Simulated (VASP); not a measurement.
Here is a VASP 6.6.1 calculation.

The input INCAR:

```
PREC = Accurate
ENCUT = 600
EDIFF = 1E-8
ISMEAR = 0
SIGMA = 0.01
LREAL = F
LASPH = T
NELM = 80
ALGO = Normal
ISIF = 3
LWAVE = F
LCHARG = F
GGA = PE
NBANDS = 12
IBRION = 6
NFREE = 2
POTIM = 0.015
NSW = 1
```

The input KPOINTS:

```
regular mesh
0
Gamma
  12 12 12
```

POSCAR

```
LiF
1.0
    0.0000000000      2.0340611368      2.0340611368
    2.0340611368      0.0000000000      2.0340611368
    2.0340611368      2.0340611368      0.0000000000
Li F
1 1
Direct
    0.5000000000      0.5000000000      0.5000000000
    0.0000000000      0.0000000000      0.0000000000
```

Potentials or basis: VASP PAW PBE potentials, release 64 (Li_sv, F).

Launch:

```console
$ cat potpaw_PBE.64/Li_sv/POTCAR potpaw_PBE.64/F/POTCAR > POTCAR
$ mpirun -np 1 vasp_std > vasp.out
```

Q: Predict the elastic constants C11, C12, C44.

A: 106, 43, 59 GPa.

Q: Predict the Voigt bulk modulus.

A: 64 GPa.

Q: Estimate the highest phonon frequency at Γ, LO-TO splitting left out.

A: 272 cm⁻¹.

Elastic tensor in Voigt notation (GPa, in the Cartesian axes of the cell as first typed):
```
106  43  43   0   0   0
 43 106  43   0   0   0
 43  43 106   0   0   0
  0   0   0  59   0   0
  0   0   0   0  59   0
  0   0   0   0   0  59
```

On the elastic constants: the cell is under a tension of 0.75 GPa (a pressure of −0.75 GPa), the mean of the first three numbers on the first "in kB" line of OUTCAR. By the convention of its IBRION = 6 tables, VASP leaves the pressure out of the nine constants of the upper-left block (C11, C12, …, C33). The slopes of stress against strain, which give the moduli and decide stability, include it. So 0.75 GPa was taken from those nine, and the others, such as C44, are unchanged. That makes C11 106 GPa in place of 107, and the Voigt bulk modulus 64 GPa in place of 65.

Caveat: the cutoff is under 1.25 times the usual one of these potentials, so pressure, stress and relaxed cells hold a basis-set (Pulay) error.

Run time: the PBE elastic-constant run behind this (2 atoms in its input) took 13 min of wall time on one MPI rank of AMD EPYC 7R13 (Zen 3). The host was shared, so the time is rough.
